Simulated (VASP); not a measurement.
**La2O3: single point with r2SCAN**

La2O3:

```
CELL_PARAMETERS angstrom
3.81705 0.00000 0.00000
-1.90852 3.30566 0.00000
0.00000 0.00000 5.94244
ATOMIC_POSITIONS crystal
La 0.66667 0.33333 0.75894
La 0.33333 0.66667 0.24106
O 0.66667 0.33333 0.35401
O 0.33333 0.66667 0.64599
O 0.00000 0.00000 0.00000
```

This cell differs from its parent crystal: strain -3.0%.

| Property | Result |
| --- | --- |
| Program | VASP 6.6.1 |
| Task | single point |
| Functional | r2SCAN |
| Potentials or basis | VASP PAW PBE potentials, release 64 (La, O) |
| Cutoff | 520 eV |
| k mesh | 12 × 12 × 4 |
| Occupations | gaussian, width 0.01 eV |
| Spin | no spin polarisation |
| Dipole correction | no |
| Further INCAR settings | ALGO = Normal; EDIFF = 1e-06; NBANDS = 28 |

```json
{"Pressure": "13.7 GPa", "Largest force": "0.032 eV/Å", "Band gap on the k mesh": "4.33 eV (least direct gap 4.34 eV)"}
```

Forces in eV/Å, atoms in the order of the input:
```
La   0.000  0.000 -0.032
La   0.000  0.000  0.032
O    0.000  0.000 -0.009
O    0.000  0.000  0.009
O    0.000  0.000  0.000
```

Stress tensor (GPa, compression positive):
```
15.14  0.00  0.00
 0.00 15.14  0.00
 0.00  0.00 10.72
```

Levels at points of the mesh, in eV from the valence-band top:
```
           k point  band 16  band 17  band 18  band 19  band 20  band 21  band 22  band 23  band 24  band 25
(0.00, 0.00, 0.00)    -2.38    -1.97    -0.61    -0.61    -0.28     5.05     5.15     5.15     6.28     6.32
(0.50, 0.00, 0.00)    -0.84    -0.78    -0.70    -0.46    -0.39     4.33     5.49     6.06     6.19     6.29
(0.00, 0.00, 0.50)    -2.15    -1.09    -1.08    -0.48    -0.48     5.36     5.36     5.49     5.84     6.45
(0.50, 0.00, 0.50)    -1.05    -0.92    -0.90    -0.34    -0.11     5.03     5.35     6.04     6.17     6.26
```

It took 5.4 min on 1 thread of Intel(R) Xeon(R) 6975P-C (Granite Rapids) (shared host), peak memory 0.29 GiB.

Caveat: the cell differs from its parent crystal (strain -3.0%); the cell stands under pressure; the PAW data sets were made with another functional, which shifts forces and pressure a little; spin-orbit coupling is left out, which moves the levels of the heavy elements. A k mesh can miss the band edges.
